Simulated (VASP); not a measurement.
## Zn2CdSe3: single point with PBE

Crystal: Zn2CdSe3.

```
Zn Cd Se
1.0
    -2.07731    2.07731    8.85716
     2.07731   -2.07731    8.85716
     2.07731    2.07731   -8.85716
Zn Cd Se
2 1 3
Direct
  0.67155 0.67155 0.00000
  0.32845 0.32845 0.00000
  0.00000 0.00000 0.00000
  0.59373 0.09373 0.50000
  0.25000 0.75000 0.50000
  0.90627 0.40627 0.50000
```

```
Program             : VASP 6.6.1
Task                : single point
Functional          : PBE
Potentials or basis : VASP PAW PBE potentials, release 64 (Zn, Cd, Se)
Cutoff              : 520 eV
k mesh              : 6 × 6 × 6
Occupations         : gaussian, width 0.1 eV
Spin                : no spin polarisation
```

The pressure is 0.2 GPa, the largest force is 0.003 eV/Å and the band gap on the k mesh is 0.83 eV.

Forces on the atoms (eV/Å):
```
Zn   0.000  0.000  0.001
Zn   0.000  0.000 -0.001
Cd   0.000  0.000  0.000
Se   0.000  0.000  0.003
Se   0.000  0.000  0.000
Se   0.000  0.000 -0.003
```

Stress tensor (GPa, compression positive):
```
0.19 0.00 0.00
0.00 0.19 0.00
0.00 0.00 0.36
```

Levels at points of the mesh, in eV from the valence-band top:
```csv
k point,band 25,band 26,band 27,band 28,band 29,band 30
"(0.00, 0.00, 0.00)",-0.09,0.00,0.00,0.83,3.38,3.42
"(0.50, 0.00, 0.00)",-0.97,-0.78,-0.52,2.35,3.37,3.53
"(0.50, 0.50, 0.00)",-2.24,-1.93,-1.92,3.09,3.47,4.35
"(0.50, 0.50, 0.50)",-0.75,-0.45,-0.45,2.64,2.74,3.24
```

Wall time 7.5 min on 1 thread of AMD EPYC 9R45 96-Core Processor (Zen 5), on a shared host, peak memory 0.69 GiB.

A k mesh can miss the band edges.
